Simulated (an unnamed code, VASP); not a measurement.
# BaTe in VASP and in the unnamed code

Contents of INCAR:

```
ALGO = Normal
EDIFF = 1E-7
ENCUT = 520
GGA = PE
ISIF = 2
ISMEAR = -1
LASPH = True
LCHARG = False
LREAL = False
LWAVE = False
NBANDS = 15
NELM = 100
PREC = Accurate
SIGMA = 0.02
```

File KPOINTS:

```
k-points
0
Gamma
  6 6 6
```

POSCAR

```
BaTe
1.0
    0.1024392185      3.5323868441      3.5323868441
    3.5323868441      0.1024392185      3.5323868441
    3.6348260626      3.6348260626      0.0000000000
Ba Te
1 1
Direct
    0.0000000000      0.0000000000      0.0000000000
    0.5000000000      0.5000000000      0.5000000000
```

Input for the unnamed code:

```yaml
crystal:
  lattice:
    - [0.1024392185, 3.5323868441, 3.5323868441]
    - [3.5323868441, 0.1024392185, 3.5323868441]
    - [3.6348260626, 3.6348260626, 0.0]
  atoms:
    - { symbol: Ba, position: [0.0, 0.0, 0.0] }
    - { symbol: Te, position: [0.5, 0.5, 0.5] }
kpoints:
  mp_grid: { grid: [6, 6, 6] }
  band_path:
    path:
      - [0.0, 0.0, 0.0]
      - [0.5, 0.0, 0.5]
      - [0.625, 0.25, 0.625]
      - [0.375, 0.375, 0.75]
      - [0.5, 0.5, 0.5]
      - [0.5, 0.25, 0.75]
    npoints: 1
hamiltonian:
  xc: pbe
scf:
  occupations: { method: fermi_dirac, width: 0.02 }
  n_extra_bands: 4
output:
  forces: true
  stress: true
  eigenvalues: true
```

Change from the starting cell: shear_xy strain +5.8%.

Alike in both runs: task single point; functional PBE; k mesh 6 × 6 × 6; occupations fermi-dirac, width 0.02 eV; no spin polarisation.

|  | VASP | unnamed code |
| --- | --- | --- |
| version | VASP 6.6.1 | unnamed code |
| potentials or method | VASP PAW PBE potentials, release 64 (Ba_sv, Te) | plane waves, PAW |
| plane-wave cutoff (eV) | 520 | 420 |
| valence electrons in the cell | 16 | 26 |

```csv
,VASP,unnamed code,unnamed code less VASP
gap on the k mesh at the Fermi level (eV),1.46,1.54,+0.078
pressure (GPa),0.3,0.0,-0.30
"traceless stress, the component that is largest in VASP (GPa)",-0.66,-0.66,-0.004
```

With one functional, cell and mesh, what is left measures potentials, basis and numerics. VASP's potentials hold 16 valence electrons a cell and the unnamed code's 26, so a difference there can come from the potentials and not from the codes.

Spin-orbit coupling is off throughout.
